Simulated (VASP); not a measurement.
**Ba2Ir: relaxation of cell and atoms with PBE**

Crystal: Ba2Ir.

```
CELL_PARAMETERS angstrom
5.40300 0.00000 0.00000
-2.70150 4.67913 0.00000
0.00000 0.00000 3.32502
ATOMIC_POSITIONS crystal
Ba 0.33333 0.66667 0.50000
Ba 0.66667 0.33333 0.50000
Ir 0.00000 0.00000 0.00000
```

```json
{"Program": "VASP 6.6.1", "Task": "relaxation of cell and atoms", "Functional": "PBE", "Potentials or basis": "VASP PAW PBE potentials, release 64 (Ba_sv, Ir)", "Cutoff": "600 eV", "k mesh": "12 × 12 × 14", "Occupations": "gaussian, width 0.1 eV", "Spin": "no spin polarisation", "Dipole correction": "no", "Further INCAR settings": "ALGO = Fast; EDIFF = 1e-07; IBRION = 2; EDIFFG = -0.01; NSW = 100; ISIF = 3"}
```

```
Relaxed volume                        : 29.66 Å³/atom
Relaxed cell                          : a = 5.460 Å, b = 5.460 Å, c = 3.446 Å, α = 90.00°, β = 90.00°, γ = 120.00°
Space group after relaxing (to 0.1 Å) : P6/mmm (No. 191)
Energy gained by relaxing             : 13.4 meV/atom
Ionic steps                           : 7
Pressure after relaxing               : 0.0 GPa
Band gap on the k mesh                : zero (an odd number of electrons rules out a gap without spin polarisation)
```

The path:
```csv
step,energy change (eV),largest force (eV/Å),pressure (GPa),volume (Å³)
1,0.0000,0.0000,2.45,84.06
2,-0.0362,0.0000,-0.39,89.38
3,-0.0366,0.0000,-0.13,88.84
4,-0.0401,0.0000,0.02,88.85
5,-0.0402,0.0000,0.06,88.85
6,-0.0402,0.0000,0.05,88.85
7,-0.0403,0.0000,0.01,88.99
```

Final structure:
```
Ba Ir
1.0
     5.46045    0.00000    0.00000
    -2.73022    4.72889    0.00000
     0.00000    0.00000    3.44618
Ba Ir
2 1
Direct
  0.33333 0.66667 0.50000
  0.66667 0.33333 0.50000
  0.00000 0.00000 0.00000
```

Levels at points of the mesh, in eV from the Fermi level:
```csv
k point,band 12,band 13,band 14,band 15,band 16,band 17
"(0.00, 0.00, 0.00)",-1.11,-0.60,-0.60,0.42,0.85,0.85
"(0.50, 0.00, 0.00)",-1.23,-0.89,-0.69,-0.51,0.24,1.25
"(0.00, 0.00, 0.50)",-1.74,-1.37,-0.38,1.29,1.37,1.41
"(0.50, 0.00, 0.50)",-1.58,-1.26,-1.02,-0.05,0.79,1.03
```

Wall time 61 min on 1 thread of Intel Xeon 8259CL (shared host), peak memory 0.45 GiB.

Caveat: spin-orbit coupling is left out, which moves the levels of the heavy elements.
